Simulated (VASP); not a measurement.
# Hg2Ru (Fd-3m) in VASP: single point with PBEsol

Aim: the single point of Hg2Ru with PBEsol.

Program: VASP 6.6.1. These are calculated values, not measurements. Logs are shortened: lines on timing, memory, paths and dates and some standing lists are left out, and cuts for length are marked.

## (1) The cell of the first run

It takes space group Fd-3m (No. 227, cubic). The conventional cell has a = 9.844 Å, b = 9.844 Å, c = 9.844 Å, α = 90.00°, β = 90.00°, γ = 90.00°. Within 2.8 Å of Ru (site symmetry -43m) lie 4 Hg at 2.13 Å. Hg (site symmetry -3m) has 2 Ru at 2.13 Å within 2.8 Å.

## (2) Single point, PBEsol

File INCAR:

```
SYSTEM = Hg2Ru
ALGO = Normal ; EDIFF = 1E-6
ENCUT = 500 ; GGA = PS
GGA_COMPAT = .False. ; ISIF = 2
ISMEAR = -1 ; LASPH = .True.
LCHARG = .False. ; LREAL = .False.
LWAVE = .False. ; NBANDS = 47
NELM = 120 ; PREC = Accurate
SIGMA = 0.1
```

File KPOINTS:

```
k-points
0
Gamma
  6 6 6
  0 0 0
```

File POSCAR:

```
Hg2Ru
1.0
    0.0000000000      4.9221550000      4.9221550000
    4.9221550000      0.0000000000      4.9221550000
    4.9221550000      4.9221550000      0.0000000000
Ru Hg
2 4
Direct
    0.0000000000      0.0000000000      0.0000000000
    0.2500000000      0.2500000000      0.2500000000
    0.1250000000      0.1250000000      0.1250000000
    0.6250000000      0.1250000000      0.1250000000
    0.1250000000      0.1250000000      0.6250000000
    0.1250000000      0.6250000000      0.1250000000
```

Potentials or basis: VASP PAW PBE potentials, release 64 (Ru_pv, Hg).

The run is started by

```console
cat potpaw_PBE.64/Ru_pv/POTCAR potpaw_PBE.64/Hg/POTCAR > POTCAR
mpirun -np 1 vasp_std > vasp.out
```

OUTCAR:

```text
SYSTEM = Hg2Ru
   EDIFF = 1E-6
   ENCUT = 500
   GGA = PS
   ISIF = 2
   ISMEAR = -1
   LASPH = .True.
   LREAL = .False.
   NELM = 120
   PREC = Accurate

 ion  position               nearest neighbor table
   1  0.000  0.000  0.000-   3 2.13   4 2.13   5 2.13   6 2.13
   2  0.250  0.250  0.250-   3 2.13   4 2.13   5 2.13   6 2.13
   3  0.125  0.125  0.125-   1 2.13   2 2.13   4 3.48   5 3.48   6 3.48   5 3.48   6 3.48   4 3.48

   4  0.625  0.125  0.125-   1 2.13   2 2.13   3 3.48   5 3.48   6 3.48   3 3.48   5 3.48   6 3.48

   5  0.125  0.125  0.625-   1 2.13   2 2.13   3 3.48   3 3.48   4 3.48   6 3.48   6 3.48   4 3.48

   6  0.125  0.625  0.125-   1 2.13   2 2.13   3 3.48   5 3.48   3 3.48   4 3.48   5 3.48   4 3.48

  LATTYP: Found a face centered cubic cell.
 ALAT       =     9.8443100000

  Lattice vectors:

 A1 = (   0.0000000000,   4.9221550000,   4.9221550000)
 A2 = (   4.9221550000,   0.0000000000,   4.9221550000)
 A3 = (   4.9221550000,   4.9221550000,   0.0000000000)

Analysis of symmetry for initial positions (statically):
=====================================================================
 Subroutine PRICEL returns:
 Original cell was already a primitive cell.

 Routine SETGRP: Setting up the symmetry group for a
 face centered cubic supercell.

 Subroutine GETGRP returns: Found 48 space group operations
 (whereof 24 operations were pure point group operations)
 out of a pool of 48 trial point group operations.

The static configuration has the point symmetry T_d .
 The point group associated with its full space group is O_h .

Analysis of symmetry for dynamics (positions and initial velocities):
=====================================================================
 Subroutine PRICEL returns:
 Original cell was already a primitive cell.

 Routine SETGRP: Setting up the symmetry group for a
 face centered cubic supercell.

 Subroutine GETGRP returns: Found 48 space group operations
 (whereof 24 operations were pure point group operations)
 out of a pool of 48 trial point group operations.

The dynamic configuration has the point symmetry T_d .
 The point group associated with its full space group is O_h .

 Subroutine INISYM returns: Found 48 space group operations
 (whereof 24 operations are pure point group operations),
 and found     1 'primitive' translations

----------------------------------------------------------------------------------------

[... 92 lines left out ...]
   LREAL  =      F    real-space projection
   EDIFFG = 0.1E-04   stopping-criterion for IOM
   NSW    =      0    number of steps for IOM
   IBRION =     -1    ionic relax: 0-MD 1-quasi-New 2-CG
   NFREE  =      0    steps in history (QN), initial steepest desc. (CG)
   ISIF   =      2    stress and relaxation
   ISYM   =      2    0-nonsym 1-usesym 2-fastsym
   POTIM  = 0.5000    time-step for ionic-motion
   TEBEG  =    0.0;   TEEND  =   0.0 temperature during run
   PSTRESS=    0.0 pullay stress
   NELECT =      76.0000    total number of electrons
   NUPDOWN=      -1.0000    fix difference up-down
   EMIN   =  10.00;   EMAX   =-10.00  energy-range for DOS
   EFERMI =   0.00;   METHOD = LEGACY
   ISMEAR =    -1;   SIGMA  =   0.10  broadening in eV -4-tet -1-fermi 0-gaus
   EFERMI_NEDOS =   21; number of points for ismear=-14 and -15
   IALGO  =     38    algorithm
   IMIX   =      4    mixing-type and parameters
     AMIX     =   0.40;   BMIX     =  1.00
     AMIX_MAG =   1.60;   BMIX_MAG =  1.00
  volume/ion in A,a.u.               =      39.75       268.25
  Fermi-wavevector in a.u.,A,eV,Ry     =   1.118186  2.113065 17.011910  1.250340
  Thomas-Fermi vector in A             =   2.254815
   LORBIT       =      0    0 simple, 1 ext, 2 COOP (PROOUT), +10 PAW based schemes
   GGA     = PS    functional components
   LHFCALC =     F    Hartree Fock is set to
   AEXX    =    0.0000 exact exchange contribution
   IVDW    =     0    specifies the selected vdW correction
   LEPSILON=     F    determine dielectric tensor
   LRPA    =     F    only Hartree local field effects (RPA)
 non-spin polarized calculation
  energy-cutoff  :      500.00
  volume of cell :      238.50
 maximum number of plane-waves:      6106
 NGX is ok and might be reduce to    54

 number of electron      75.9999989 magnetization

 Free energy of the ion-electron system (eV)
  ---------------------------------------------------
  ext. energy  EPLUGINS =         0.00000000
  ---------------------------------------------------
  free energy    TOTEN  =        -1.13107857 eV

  energy without entropy =       -1.00220851  energy(sigma->0) =       -1.06664354

 E-fermi :   0.4368     XC(G=0):  -7.1306

 val. band max:        0.2676084989   @ k =   0.3333   0.1667   0.0000
 cond. band min:       0.4476835069   @ k =   0.3333   0.0000   0.0000
 fundamental gap:      0.1800750079
 Fermi energy:         0.4367763753

 k-point     1 :       0.0000    0.0000    0.0000
  band No.  band energies     occupation
      1     -42.2319      2.00000
      2     -42.2319      2.00000
      3     -42.2319      2.00000
      4     -42.0784      2.00000
      5     -42.0784      2.00000
      6     -42.0784      2.00000
[... 789 lines left out ...]
     46       5.4801      0.00000
     47       5.6922      0.00000

------------------------ aborting loop because EDIFF is reached ----------------------------------------

  FORCE on cell =-STRESS in cart. coord.  units (eV):
  Direction    XX          YY          ZZ          XY          YZ          ZX
  --------------------------------------------------------------------------------------
  -------------------------------------------------------------------------------------
  Total       60.7319920     60.7319920     60.7319920      0.0000000      0.0000000      0.0000000
  in kB      407.9737835    407.9737835    407.9737835      0.0000000      0.0000000      0.0000000
  external PRESSURE =     407.9737835 kB  Pullay stress =       0.0000000 kB

 VOLUME and BASIS-vectors are now :
 -----------------------------------------------------------------------------
  energy-cutoff  :      500.00
  volume of cell :      238.50
      direct lattice vectors                 reciprocal lattice vectors
     0.000000000  4.922155000  4.922155000    -0.101581523  0.101581523  0.101581523
     4.922155000  0.000000000  4.922155000     0.101581523 -0.101581523  0.101581523
     4.922155000  4.922155000  0.000000000     0.101581523  0.101581523 -0.101581523

 POSITION                                       TOTAL-FORCE (eV/Angst)
 -----------------------------------------------------------------------------------
      0.00000      0.00000      0.00000         0.000000      0.000000      0.000000
      2.46108      2.46108      2.46108        -0.000000     -0.000000     -0.000000
      1.23054      1.23054      1.23054         0.000000     -0.000000      0.000000
      1.23054      3.69162      3.69162         0.000000     -0.000000      0.000000
      3.69162      3.69162      1.23054         0.000000     -0.000000      0.000000
      3.69162      1.23054      3.69162         0.000000     -0.000000      0.000000
 -----------------------------------------------------------------------------------
    total drift:                                0.000000      0.000000     -0.000000

  FREE ENERGIE OF THE ION-ELECTRON SYSTEM (eV)
  ---------------------------------------------------
  free  energy   TOTEN  =        -1.1310785715 eV

  energy  without entropy=       -1.0022085080  energy(sigma->0) =       -1.06664354
```

OSZICAR:

```text
N       E                     dE             d eps       ncg     rms          rms(c)
DAV:   1     0.650378094649E+03    0.65038E+03   -0.39799E+04  1752   0.142E+03
DAV:   2     0.238539778514E+02   -0.62652E+03   -0.60451E+03  1609   0.398E+02
DAV:   3    -0.220688395185E+01   -0.26061E+02   -0.25578E+02  1680   0.809E+01
DAV:   4    -0.259502821242E+01   -0.38814E+00   -0.38775E+00  1927   0.846E+00
DAV:   5    -0.260771597156E+01   -0.12688E-01   -0.12687E-01  1947   0.115E+00    0.447E+01
DAV:   6    -0.152382768577E+01    0.10839E+01   -0.67178E+00  1757   0.202E+01    0.299E+01
DAV:   7    -0.171243167707E+01   -0.18860E+00   -0.60941E+00  1665   0.147E+01    0.950E+00
DAV:   8    -0.112679834025E+01    0.58563E+00   -0.20106E+00  1698   0.936E+00    0.113E+00
DAV:   9    -0.113055248133E+01   -0.37541E-02   -0.89170E-02  1602   0.178E+00    0.448E-01
DAV:  10    -0.113058574925E+01   -0.33268E-04   -0.21585E-03  1845   0.235E-01    0.185E-01
DAV:  11    -0.113093334254E+01   -0.34759E-03   -0.58450E-04  1560   0.962E-02    0.751E-02
DAV:  12    -0.113096348480E+01   -0.30142E-04   -0.51103E-05  1663   0.516E-02    0.200E-02
DAV:  13    -0.113107080799E+01   -0.10732E-03   -0.90756E-05  1525   0.348E-02    0.175E-02
DAV:  14    -0.113107644947E+01   -0.56415E-05   -0.73329E-06  1276   0.118E-02    0.425E-03
DAV:  15    -0.113107856544E+01   -0.21160E-05   -0.23225E-06  1162   0.727E-03    0.219E-03
DAV:  16    -0.113107857154E+01   -0.60954E-08   -0.11864E-07  1039   0.231E-03
   1 F= -.11310786E+01 E0= -.10666435E+01  d E =-.128870E+00
```

stdout:

```text
POSCAR found type information on POSCAR RuHg
 POSCAR found :  2 types and       6 ions
 scaLAPACK will be used
 -----------------------------------------------------------------------------
|                                                                             |
|                                                                             |
|     You enforced a specific xc type in the INCAR file but a different       |
|     I HOPE YOU KNOW WHAT YOU ARE DOING!                                     |
|                                                                             |
 -----------------------------------------------------------------------------

 LDA part: xc-table for (Slater+PW92), standard interpolation
 POSCAR, INCAR and KPOINTS ok, starting setup
 FFT: planning ... GRIDC
 FFT: planning ... GRID_SOFT
 FFT: planning ... GRID
 WAVECAR not read
 entering main loop
```

It took 4.6 min on 1 thread of Intel Xeon 8481C, shared host; peak memory 0.46 GiB.

What came out:

```
Free energy            : -1.1311 eV
Pressure               : 40.8 GPa
Band gap on the k mesh : zero (bands 38 and 39 overlap by 0.97 eV)
```

Levels at points of the mesh, in eV from the Fermi level:
| k point | band 35 | band 36 | band 37 | band 38 | band 39 | band 40 | band 41 | band 42 |
| --- | --- | --- | --- | --- | --- | --- | --- | --- |
| (0.00, 0.00, 0.00) | -2.72 | -1.34 | 0.66 | 0.66 | 1.05 | 1.05 | 1.05 | 2.36 |
| (0.50, 0.00, 0.00) | -1.50 | -1.10 | -0.77 | -0.77 | -0.23 | 1.47 | 1.47 | 2.09 |
| (0.50, 0.50, 0.00) | -1.13 | -1.13 | -0.74 | -0.74 | -0.32 | -0.32 | 1.77 | 1.77 |

Caveat: the cell stands under pressure; the PAW data sets were made with another functional, which shifts forces and pressure a little; spin-orbit coupling is left out, which moves the levels of the heavy elements.

The gap in the log of VASP goes by the Fermi energy; the results here count the filled bands.